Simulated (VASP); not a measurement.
# Y (P6_3/mmc) in VASP: notebook

The runs below take Y through single point, relaxation of volume and atoms at fixed shape, with PBE.

Program: VASP 6.6.1. These are calculated values, not measurements. Logs are shortened: lines on timing, memory, paths and dates and some standing lists are left out, and cuts for length are marked.

## 1. The cell of the first run

Symmetry: P6_3/mmc, No. 194, hexagonal system. The conventional cell has a = 3.644 Å, b = 3.644 Å, c = 5.726 Å, α = 90.00°, β = 90.00°, γ = 120.00°. Y (site symmetry -6m2) has 12 Y at 3.55 to 3.64 Å within 4.7 Å.

## 2. Single point, PBE

Contents of INCAR:

```
ALGO = Normal
EDIFF = 1E-6
ENCUT = 520
GGA = PE
ISIF = 2
ISMEAR = 1
LASPH = True
LCHARG = False
LREAL = False
LWAVE = False
NBANDS = 18
NELM = 80
PREC = Accurate
SIGMA = 0.1
```

Contents of KPOINTS:

```
k-points
0
Gamma
  7 7 4
```

Contents of POSCAR:

```
Y
1.0
    3.6444223755      0.0000000000      0.0000000000
   -1.8222111878      3.1561623593      0.0000000000
    0.0000000000      0.0000000000      5.7259217155
Y
2
Direct
    0.3333333333      0.6666666667      0.2500000000
    0.6666666667      0.3333333333      0.7500000000
```

Potentials or basis: VASP PAW PBE potentials, release 64 (Y_sv).

Started as:

```bash
$ cat potpaw_PBE.64/Y_sv/POTCAR > POTCAR
$ mpirun -np 1 vasp_std > vasp.out
```

OUTCAR:

```text
EDIFF = 1E-6
   ENCUT = 520
   GGA = PE
   ISIF = 2
   ISMEAR = 1
   LASPH = True
   LREAL = False
   NELM = 80
   PREC = Accurate

 ion  position               nearest neighbor table
   1  0.333  0.667  0.250-   2 3.55   2 3.55   2 3.55   2 3.55   2 3.55   2 3.55
   2  0.667  0.333  0.750-   1 3.55   1 3.55   1 3.55   1 3.55   1 3.55   1 3.55

  LATTYP: Found a hexagonal cell.
 ALAT       =     3.6444223755
 C/A-ratio  =     1.5711465702

  Lattice vectors:

 A1 = (   3.6444223755,   0.0000000000,   0.0000000000)
 A2 = (  -1.8222111878,   3.1561623593,   0.0000000000)
 A3 = (   0.0000000000,   0.0000000000,   5.7259217155)

Analysis of symmetry for initial positions (statically):
=====================================================================
 Subroutine PRICEL returns:
 Original cell was already a primitive cell.

 Routine SETGRP: Setting up the symmetry group for a
 hexagonal supercell.

 Subroutine GETGRP returns: Found 24 space group operations
 (whereof 12 operations were pure point group operations)
 out of a pool of 24 trial point group operations.

The static configuration has the point symmetry D_3d.
 The point group associated with its full space group is D_6h.

Analysis of symmetry for dynamics (positions and initial velocities):
=====================================================================
 Subroutine PRICEL returns:
 Original cell was already a primitive cell.

 Routine SETGRP: Setting up the symmetry group for a
 hexagonal supercell.

 Subroutine GETGRP returns: Found 24 space group operations
 (whereof 12 operations were pure point group operations)
 out of a pool of 24 trial point group operations.

The dynamic configuration has the point symmetry D_3d.
 The point group associated with its full space group is D_6h.

 Subroutine INISYM returns: Found 24 space group operations
 (whereof 12 operations are pure point group operations),
 and found     1 'primitive' translations

----------------------------------------------------------------------------------------

                                     Primitive cell

  volume of cell :      65.8618

  direct lattice vectors                    reciprocal lattice vectors
     3.644422376  0.000000000  0.000000000     0.274391905  0.158420240  0.000000000
    -1.822211188  3.156162359  0.000000000     0.000000000  0.316840481  0.000000000
     0.000000000  0.000000000  5.725921716     0.000000000  0.000000000  0.174644372

  length of vectors
     3.644422376  3.644422376  5.725921716     0.316840481  0.316840481  0.174644372

  position of ions in fractional coordinates (direct lattice)
     0.333333333  0.666666667  0.250000000
     0.666666667  0.333333333  0.750000000

  ion indices of the primitive-cell ions
   primitive index   ion index
                 1           1
                 2           2

----------------------------------------------------------------------------------------

 KPOINTS: k-points

Automatic generation of k-mesh.
 Grid dimensions read from file:
 generate k-points for:    7    7    4

 Generating k-lattice:

  Cartesian coordinates                     Fractional coordinates (reciprocal lattice)
     0.039198844  0.022631463  0.000000000     0.142857143  0.000000000  0.000000000
     0.000000000  0.045262926  0.000000000     0.000000000  0.142857143  0.000000000
     0.000000000  0.000000000  0.043661093     0.000000000  0.000000000  0.250000000

  Length of vectors
     0.045262926  0.045262926  0.043661093

  Shift w.r.t. Gamma in fractional coordinates (k-lattice)
     0.000000000  0.000000000  0.000000000

 Subroutine IBZKPT returns following result:
 ===========================================

 Found     24 irreducible k-points:

 Following reciprocal coordinates:
            Coordinates               Weight
  0.000000  0.000000  0.000000      1.000000
  0.142857 -0.000000  0.000000      6.000000
  0.285714 -0.000000  0.000000      6.000000
  0.428571 -0.000000  0.000000      6.000000
  0.142857  0.142857  0.000000      6.000000
  0.285714  0.142857  0.000000     12.000000
[... 16 lines left out ...]
  0.428571  0.142857  0.500000      6.000000
  0.285714  0.285714  0.500000      6.000000
   k-points           NKPTS =     24   k-points in BZ     NKDIM =     24   number of bands    NBANDS=     18
   number of dos      NEDOS =    301   number of ions     NIONS =      2
   total plane-waves  NPLWV =  37632
   dimension x,y,z NGX =    28 NGY =   28 NGZ =   48
   dimension x,y,z NGXF=    56 NGYF=   56 NGZF=   96
   ions per type =               2
   NGX,Y,Z   is equivalent  to a cutoff of  12.77, 12.77, 13.94 a.u.
   NGXF,Y,Z  is equivalent  to a cutoff of  25.55, 25.55, 27.87 a.u.
 SYSTEM =  unknown system
   PREC   = accura    normal or accurate (medium, high low for compatibility)
   ISTART =      0    job   : 0-new  1-cont  2-samecut
   ICHARG =      2    charge: 1-file 2-atom 10-const
   ISPIN  =      1    spin polarized calculation?
   LNONCOLLINEAR =      F non collinear calculations
   LSORBIT =      F    spin-orbit coupling
   LASPH  =      T    aspherical Exc in radial PAW
   ENCUT  =  520.0 eV  38.22 Ry    6.18 a.u.   6.78  6.78 10.65*2*pi/ulx,y,z
   NELM   =     80;   NELMIN=  2; NELMDL= -5     # of ELM steps
   EDIFF  = 0.1E-05   stopping-criterion for ELM
   LREAL  =      F    real-space projection
   EDIFFG = 0.1E-04   stopping-criterion for IOM
   NSW    =      0    number of steps for IOM
   IBRION =     -1    ionic relax: 0-MD 1-quasi-New 2-CG
   NFREE  =      0    steps in history (QN), initial steepest desc. (CG)
   ISIF   =      2    stress and relaxation
   ISYM   =      2    0-nonsym 1-usesym 2-fastsym
   POTIM  = 0.5000    time-step for ionic-motion
   TEBEG  =    0.0;   TEEND  =   0.0 temperature during run
   PSTRESS=    0.0 pullay stress
   NELECT =      22.0000    total number of electrons
   NUPDOWN=      -1.0000    fix difference up-down
   EMIN   =  10.00;   EMAX   =-10.00  energy-range for DOS
   EFERMI =   0.00;   METHOD = LEGACY
   ISMEAR =     1;   SIGMA  =   0.10  broadening in eV -4-tet -1-fermi 0-gaus
   EFERMI_NEDOS =   21; number of points for ismear=-14 and -15
   IALGO  =     38    algorithm
   IMIX   =      4    mixing-type and parameters
     AMIX     =   0.40;   BMIX     =  1.00
     AMIX_MAG =   1.60;   BMIX_MAG =  1.00
  volume/ion in A,a.u.               =      32.93       222.23
  Fermi-wavevector in a.u.,A,eV,Ry     =   1.135894  2.146529 17.554996  1.290256
  Thomas-Fermi vector in A             =   2.272599
   LORBIT       =      0    0 simple, 1 ext, 2 COOP (PROOUT), +10 PAW based schemes
   GGA     = PE    functional components
   LHFCALC =     F    Hartree Fock is set to
   AEXX    =    0.0000 exact exchange contribution
   IVDW    =     0    specifies the selected vdW correction
   LEPSILON=     F    determine dielectric tensor
   LRPA    =     F    only Hartree local field effects (RPA)
 non-spin polarized calculation
 Methfessel and Paxton  Order N= 1 SIGMA  =   0.10
  energy-cutoff  :      520.00
  volume of cell :       65.86
 maximum number of plane-waves:      1788
 NGX is ok and might be reduce to    28

 number of electron      22.0000001 magnetization

 Free energy of the ion-electron system (eV)
  ---------------------------------------------------
  ext. energy  EPLUGINS =         0.00000000
  ---------------------------------------------------
  free energy    TOTEN  =       -12.87361298 eV

  energy without entropy =      -12.87396426  energy(sigma->0) =      -12.87373007

 E-fermi :   3.0063     XC(G=0):  -9.4186

 val. band max:        2.9653101006   @ k =   0.4286  -0.0000   0.2500
 cond. band min:       3.0283638455   @ k =   0.2857   0.2857   0.5000
 fundamental gap:      0.0630537449
 Fermi energy:         3.0063108377

 k-point     1 :       0.0000    0.0000    0.0000
  band No.  band energies     occupation
      1     -39.7189      2.00000
      2     -39.6471      2.00000
      3     -19.9793      2.00000
      4     -19.5223      2.00000
      5     -19.5223      2.00000
      6     -19.4347      2.00000
[... 10 lines left out ...]
     17       5.7754      0.00000
     18       5.7754      0.00000

 k-point     2 :       0.1429   -0.0000    0.0000
  band No.  band energies     occupation
      1     -39.7093      2.00000
      2     -39.6437      2.00000
      3     -19.9442      2.00000
      4     -19.5919      2.00000
      5     -19.5456      2.00000
      6     -19.5071      2.00000
[... 10 lines left out ...]
     17       5.5510      0.00000
     18       5.7003      0.00000

 k-point     3 :       0.2857   -0.0000    0.0000
  band No.  band energies     occupation
      1     -39.6861      2.00000
      2     -39.6376      2.00000
      3     -19.8534      2.00000
      4     -19.7496      2.00000
      5     -19.6612      2.00000
      6     -19.5948      2.00000
[... 10 lines left out ...]
     17       6.4265      0.00000
     18       6.7155      0.00000

 k-point     4 :       0.4286   -0.0000    0.0000
  band No.  band energies     occupation
      1     -39.6641      2.00000
      2     -39.6361      2.00000
      3     -19.8761      2.00000
      4     -19.7774      2.00000
      5     -19.7522      2.00000
      6     -19.6322      2.00000
[... 375 lines left out ...]
      4     -19.8709      2.00000
      5     -19.6110      2.00000
      6     -19.6110      2.00000
[... 10 lines left out ...]
     17       7.6281      0.00000
     18       7.6281      0.00000

 k-point    23 :       0.4286    0.1429    0.5000
  band No.  band energies     occupation
      1     -39.6468      2.00000
      2     -39.6468      2.00000
      3     -19.9144      2.00000
      4     -19.9144      2.00000
      5     -19.6361      2.00000
      6     -19.6361      2.00000
[... 10 lines left out ...]
     17       7.8175      0.00000
     18       7.8175      0.00000

 k-point    24 :       0.2857    0.2857    0.5000
  band No.  band energies     occupation
      1     -39.6453      2.00000
      2     -39.6453      2.00000
      3     -19.8757      2.00000
      4     -19.8757      2.00000
      5     -19.7045      2.00000
      6     -19.7045      2.00000
[... 10 lines left out ...]
     17       7.6793      0.00000
     18       7.6793      0.00000

------------------------ aborting loop because EDIFF is reached ----------------------------------------

  FORCE on cell =-STRESS in cart. coord.  units (eV):
  Direction    XX          YY          ZZ          XY          YZ          ZX
  --------------------------------------------------------------------------------------
  -------------------------------------------------------------------------------------
  Total        0.0959173      0.0959173     -0.2742499     -0.0000000      0.0000000      0.0000000
  in kB        2.3333194      2.3333194     -6.6715009     -0.0000000      0.0000000      0.0000000
  external PRESSURE =      -0.6682874 kB  Pullay stress =       0.0000000 kB

 VOLUME and BASIS-vectors are now :
 -----------------------------------------------------------------------------
  energy-cutoff  :      520.00
  volume of cell :       65.86
      direct lattice vectors                 reciprocal lattice vectors
     3.644422376  0.000000000  0.000000000     0.274391905  0.158420240  0.000000000
    -1.822211188  3.156162359  0.000000000     0.000000000  0.316840481  0.000000000
     0.000000000  0.000000000  5.725921716     0.000000000  0.000000000  0.174644372

 POSITION                                       TOTAL-FORCE (eV/Angst)
 -----------------------------------------------------------------------------------
     -0.00000      2.10411      1.43148         0.000000     -0.000000      0.000000
      1.82221      1.05205      4.29444        -0.000000      0.000000      0.000000
 -----------------------------------------------------------------------------------
    total drift:                               -0.000000      0.000000     -0.000000

  FREE ENERGIE OF THE ION-ELECTRON SYSTEM (eV)
  ---------------------------------------------------
  free  energy   TOTEN  =       -12.8736129756 eV

  energy  without entropy=      -12.8739642601  energy(sigma->0) =      -12.87373007
```

Run time: 19 s. Hardware: 1 thread of Intel Xeon 8481C, shared host; peak memory 0.21 GiB.

What came out:

| Property | Result |
| --- | --- |
| Free energy | -12.8736 eV |
| Pressure | -0.1 GPa |
| Band gap on the k mesh | zero (bands 11 and 12 overlap by 1.38 eV) |

Stress tensor (GPa, compression positive):
```
 0.23  0.00  0.00
 0.00  0.23  0.00
 0.00  0.00 -0.67
```

## 3. Relaxation of volume and atoms at fixed shape, PBE

This run uses another cell than the first one, of 33.01 Å³/atom.

Contents of INCAR:

```
ALGO = Normal ; EDIFF = 1E-6
EDIFFG = -0.03 ; ENCUT = 600
GGA = PE ; IBRION = 2
ISIF = 8 ; ISMEAR = 1
LASPH = True ; LCHARG = False
LREAL = False ; LWAVE = False
NELM = 100 ; NSW = 80
PREC = Accurate ; SIGMA = 0.1
```

KPOINTS is that of step 2.

Contents of POSCAR:

```
Y
1.0
    3.6474000000      0.0000000000      0.0000000000
   -1.8237000000      3.1587410578      0.0000000000
    0.0000000000      0.0000000000      5.7306000000
Y
2
Direct
    0.3333330000      0.6666670000      0.2500000000
    0.6666670000      0.3333330000      0.7500000000
```

Potentials or basis: VASP PAW PBE potentials, release 64 (Y_sv).

Started as:

```bash
$ cat potpaw_PBE.64/Y_sv/POTCAR > POTCAR
$ mpirun -np 1 vasp_std > vasp.out
```

OUTCAR:

```text
EDIFF = 1E-6
   EDIFFG = -0.03
   ENCUT = 600
   GGA = PE
   IBRION = 2
   ISIF = 8
   ISMEAR = 1
   LASPH = True
   LREAL = False
   NELM = 100
   NSW = 80
   PREC = Accurate

 ion  position               nearest neighbor table
   1  0.333  0.667  0.250-   2 3.56   2 3.56   2 3.56   2 3.56   2 3.56   2 3.56
   2  0.667  0.333  0.750-   1 3.56   1 3.56   1 3.56   1 3.56   1 3.56   1 3.56

  LATTYP: Found a hexagonal cell.
 ALAT       =     3.6474000000
 C/A-ratio  =     1.5711465702

  Lattice vectors:

 A1 = (   3.6474000000,   0.0000000000,   0.0000000000)
 A2 = (  -1.8237000000,   3.1587410578,   0.0000000000)
 A3 = (   0.0000000000,   0.0000000000,   5.7306000000)

Analysis of symmetry for initial positions (statically):
=====================================================================
 Subroutine PRICEL returns:
 Original cell was already a primitive cell.

 Routine SETGRP: Setting up the symmetry group for a
 hexagonal supercell.

 Subroutine GETGRP returns: Found 24 space group operations
 (whereof 12 operations were pure point group operations)
 out of a pool of 24 trial point group operations.

[... 227 lines left out ...]
      8     -19.3690      2.00000
      9      -1.6884      2.00000
     10       1.1343      2.00000
     11       3.8817     -0.00000
     12       4.7439     -0.00000
     13       4.7439     -0.00000
     14       5.0407      0.00000
[... 401 lines left out ...]
      2     -39.6244      2.00000
      3     -19.8581      2.00000
      4     -19.8581      2.00000
      5     -19.6853      2.00000
      6     -19.6853      2.00000
      7     -19.4777      2.00000
      8     -19.4777      2.00000
      9       2.1454      2.00000
     10       2.1454      2.00000
     11       3.0416      0.64524
     12       3.0416      0.64522
     13       3.4442     -0.00000
     14       3.4442     -0.00000
     15       5.6359      0.00000

------------------------ aborting loop because EDIFF is reached ----------------------------------------

  FORCE on cell =-STRESS in cart. coord.  units (eV):
  Direction    XX          YY          ZZ          XY          YZ          ZX
  --------------------------------------------------------------------------------------
  -------------------------------------------------------------------------------------
  Total        0.1384769      0.1384769     -0.2315029      0.0000000      0.0000000      0.0000000
  in kB        3.3778832      3.3778832     -5.6470801      0.0000000      0.0000000      0.0000000
  external PRESSURE =       0.3695621 kB  Pullay stress =       0.0000000 kB

 VOLUME and BASIS-vectors are now :
 -----------------------------------------------------------------------------
  energy-cutoff  :      600.00
  volume of cell :       65.68
      direct lattice vectors                 reciprocal lattice vectors
     3.641094431  0.000000000  0.000000000     0.274642698  0.158565036  0.000000000
    -1.820547216  3.153280275  0.000000000     0.000000000  0.317130072  0.000000000
     0.000000000  0.000000000  5.720693027     0.000000000  0.000000000  0.174803996

 POSITION                                       TOTAL-FORCE (eV/Angst)
 -----------------------------------------------------------------------------------
     -0.00000      2.10219      1.43017         0.000000      0.000000      0.000000
      1.82055      1.05109      4.29052         0.000000     -0.000000      0.000000
 -----------------------------------------------------------------------------------
    total drift:                               -0.000483      0.000203     -0.000008

  FREE ENERGIE OF THE ION-ELECTRON SYSTEM (eV)
  ---------------------------------------------------
  free  energy   TOTEN  =       -12.8736859528 eV

  energy  without entropy=      -12.8739572630  energy(sigma->0) =      -12.87377639

 reached required accuracy - stopping structural energy minimisation
```

CONTCAR:

```text
Y
   1.00000000000000
     3.6410944311170668    0.0000000000000000    0.0000000000000000
    -1.8205472155585334    3.1532802749620039    0.0000000000000000
     0.0000000000000000    0.0000000000000000    5.7206930270766740
  Y
     2
Direct
     0.3333330000000032    0.6666669999999968    0.2500000000000000
     0.6666669999999968    0.3333330000000032    0.7500000000000000

  0.00000000E+00  0.00000000E+00  0.00000000E+00
  0.00000000E+00  0.00000000E+00  0.00000000E+00
```

Run time: 29 s. Hardware: 1 thread of Intel Xeon 8481C, shared host; peak memory 0.22 GiB.

Results:

```
Free energy                           : -12.8737 eV
Relaxed volume                        : 32.84 Å³/atom
Relaxed cell                          : a = 3.641 Å, b = 3.641 Å, c = 5.721 Å, α = 90.00°, β = 90.00°, γ = 120.00°
Space group after relaxing (to 0.1 Å) : P6_3/mmc (No. 194)
Energy gained by relaxing             : 0.1 meV/atom
Ionic steps                           : 2
Pressure after relaxing               : 0.0 GPa
Band gap on the k mesh                : zero (bands 11 and 12 overlap by 1.39 eV)
```

The path:
```csv
step,energy change (eV),largest force (eV/Å),pressure (GPa),volume (Å³)
1,0.0000,0.0000,-0.17,66.02
2,-0.0001,0.0000,0.04,65.68
```

Final structure:
```cif
data_structure
_symmetry_space_group_name_H-M 'P 1'
_symmetry_Int_Tables_number 1
_cell_length_a 3.6411
_cell_length_b 3.6411
_cell_length_c 5.7207
_cell_angle_alpha 90.000
_cell_angle_beta 90.000
_cell_angle_gamma 120.000
_cell_volume 65.68
loop_
_atom_site_label
_atom_site_type_symbol
_atom_site_fract_x
_atom_site_fract_y
_atom_site_fract_z
_atom_site_occupancy
Y1 Y 0.33333 0.66667 0.25000 1
Y2 Y 0.66667 0.33333 0.75000 1
```

The gap in the log of VASP goes by the Fermi energy; the results here count the filled bands.